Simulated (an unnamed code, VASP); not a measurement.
## One calculation of AlAs, two programs

```
CELL_PARAMETERS angstrom
-0.02271 2.84390 2.86661
2.84390 -0.02271 2.86661
2.82119 2.82119 0.00000
ATOMIC_POSITIONS crystal
Al 0.00000 0.00000 0.00000
As 0.25000 0.25000 0.25000
```

Change from the starting cell: strained cell.

Alike in both runs: task relaxation of the atoms; functional r2SCAN; k mesh 8 × 8 × 8; occupations gaussian, width 0.02 eV; no spin polarisation.

|  | VASP | unnamed code |
| --- | --- | --- |
| version | VASP 6.6.1 | unnamed code |
| potentials or method | VASP PAW PBE potentials, release 64 (Al, As) | scalar-relativistic, plane waves, PAW |
| plane-wave cutoff (eV) | 500 | 500 |
| valence electrons in the cell | 8 | 18 |

The unnamed code gave:

| Quantity | Value |
| --- | --- |
| gap on the k mesh at the Fermi level, each at its own relaxed structure (eV) | 1.74 |

Task: Which values does VASP return?

Result: gap on the k mesh at the Fermi level, each at its own relaxed structure (eV): 1.73.

VASP's potentials were made for PBE, not for r2SCAN. VASP's potentials hold 8 valence electrons a cell and the unnamed code's 18, so a difference there can come from the potentials and not from the codes. The unnamed code's warnings: stress scf threshold loose.

Run times:

|  | VASP | unnamed code |
| --- | --- | --- |
| wall time | not given | 16 s |
| run on | 1 core | 4 threads |
| processor | Intel Xeon 8259CL | Arm Neoverse V1 |
| launch command | `mpirun -np 1 vasp_std > vasp.out` | `dft run input.yaml --threads 4 --pin off --max-ram 10240MiB --backend cpu --events-out ev --progress --plain --runs-dir out` |

Each time is that of a single run on a shared host, so it is rough. The unnamed code's time covers its whole relaxation, of 4 steps. The unnamed code was a development build. These times show the scale of the cost.
